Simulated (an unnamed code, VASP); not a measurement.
# One calculation of Mg, two programs

```
Mg
1.0
    -1.47650    1.47650    1.52079
     1.47650   -1.47650    1.52079
     1.47650    1.47650   -1.52079
Mg
1
Direct
  0.00000 0.00000 0.00000
```

Change from the starting cell: zz strain of +3 %, crystal datasets.

Alike in both runs: task electric field gradients; functional PBE; k mesh 16 × 16 × 16; occupations fermi-dirac, width 0.05 eV; no spin polarisation.

|  | VASP | unnamed code |
| --- | --- | --- |
| version | VASP 6.6.1 | unnamed code |
| potentials or method | VASP PAW PBE potentials, release 64 (Mg), cutoff 520 eV | all-electron PAW with datasets made for the crystal, scalar-relativistic |

```tsv
	VASP	unnamed code	unnamed code less VASP
pressure (GPa)	56.8	56.1	-0.76
traceless stress, the component that is largest in VASP (GPa)	-1.44	-1.42	+0.023
size of Vzz on the site where it differs most (V/Å²)	1.9	2.1	+0.20
```

Both programs put the cell under a high pressure, so it lies far from rest at this level. The unnamed code ran all-electron here, and VASP with PAW potentials.

Run times:

|  | VASP | unnamed code |
| --- | --- | --- |
| wall time | not given | 3.5 s |
| run on | 1 core | 1 thread |
| processor | Intel Xeon Platinum 8375C (Ice Lake) | Arm Neoverse V2 |
| launch command | `mpirun -np 1 vasp_std > vasp.out` | `dft run input.yaml --threads 1 --pin off --max-ram 3072MiB --backend cpu --events-out ev --progress --plain --runs-dir out` |

Each time is that of a single run on a host shared with other jobs, which can slow it. A time includes anything else that the run computed. The unnamed code was a development build. These times show the scale of the cost.
